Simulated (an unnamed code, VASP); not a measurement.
# Two plane-wave programs on GdN

```
Gd N
1.0
     0.00000    2.58384    2.63657
     2.63657    0.00000    2.63657
     2.63657    2.58384    0.00000
Gd N
1 1
Direct
  0.00000 0.00000 0.00000
  0.25000 0.25000 0.25000
```

Change from the starting cell: strain e2 = -0.02, atoms carried along.

Alike in both runs: task single point; functional PBEsol; k mesh 10 × 10 × 10; occupations gaussian, width 0.05 eV; collinear spin.

```csv
,VASP,unnamed code
version,VASP 6.6.1,unnamed code
potentials or method,"VASP PAW PBE potentials, release 64 (Gd, N)","scalar-relativistic, plane waves, PAW"
plane-wave cutoff (eV),520,420
valence electrons in the cell,23,23
```

```csv
,VASP,unnamed code,unnamed code less VASP
gap on the k mesh at the Fermi level (eV),1.08,1.07,-0.010
least direct gap on the mesh (eV),1.68,1.67,-0.003
pressure (GPa),2.6,2.3,-0.35
"traceless stress, the component that is largest in VASP (GPa)",0.28,0.29,+0.009
net moment per atom (μB),3.50,3.50,0.000
size of the moment on the site where the two differ most (μB),6.79,6.77,-0.022
```

VASP's potentials were made for PBE, not for PBEsol. Site moments also hang on the region over which each program counts them. With one functional, cell and mesh, what is left measures potentials, basis and numerics.

Spin-orbit coupling is off throughout.
